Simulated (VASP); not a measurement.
# AlGaN2: single point with LDA

AlGaN2:

```
Al Ga N
1.0
     1.46028    0.84309    4.77069
    -1.46028    0.84309    4.77069
     0.00000   -1.68618    4.77069
Al Ga N
1 1 2
Direct
  0.00000 0.00000 0.00000
  0.50000 0.50000 0.50000
  0.25340 0.25340 0.25340
  0.74660 0.74660 0.74660
```

```
Program             : VASP 6.6.1
Task                : single point
Functional          : LDA
Potentials or basis : VASP PAW LDA potentials, release 64 (Al, Ga_d, N)
Cutoff              : 600 eV
k mesh              : 6 × 6 × 6
Occupations         : gaussian, width 0.01 eV
Spin                : no spin polarisation
```

The pressure is -4.7 GPa. The largest force is 0.018 eV/Å and the band gap on the k mesh is 2.27 eV (least direct gap 2.73 eV).

Forces in eV/Å, atoms in the order of the input:
```
Al   0.000  0.000  0.000
Ga   0.000  0.000  0.000
N    0.000  0.000  0.018
N    0.000  0.000 -0.018
```

Stress tensor (GPa, compression positive):
```
-4.63  0.00  0.00
 0.00 -4.63  0.00
 0.00  0.00 -4.92
```

Levels at points of the mesh, in eV from the valence-band top:
| k point | band 10 | band 11 | band 12 | band 13 | band 14 | band 15 | band 16 | band 17 |
| --- | --- | --- | --- | --- | --- | --- | --- | --- |
| (0.00, 0.00, 0.00) | -0.56 | -0.18 | -0.17 | -0.17 | 3.96 | 5.49 | 9.90 | 9.90 |
| (0.50, 0.00, 0.00) | -3.87 | -3.18 | -2.03 | -1.65 | 4.59 | 5.80 | 8.58 | 9.26 |
| (0.50, 0.50, 0.00) | -2.87 | -2.86 | -0.50 | -0.46 | 2.27 | 5.39 | 6.57 | 9.78 |
| (0.50, 0.50, 0.50) | -0.77 | -0.77 | 0.00 | 0.00 | 5.88 | 6.04 | 9.83 | 11.13 |

Wall time 100 s on 1 thread of Intel Xeon 8481C (shared host), peak memory 0.21 GiB.

Caveat: the k points lie up to 0.42 Å⁻¹ apart. A k mesh can miss the band edges.
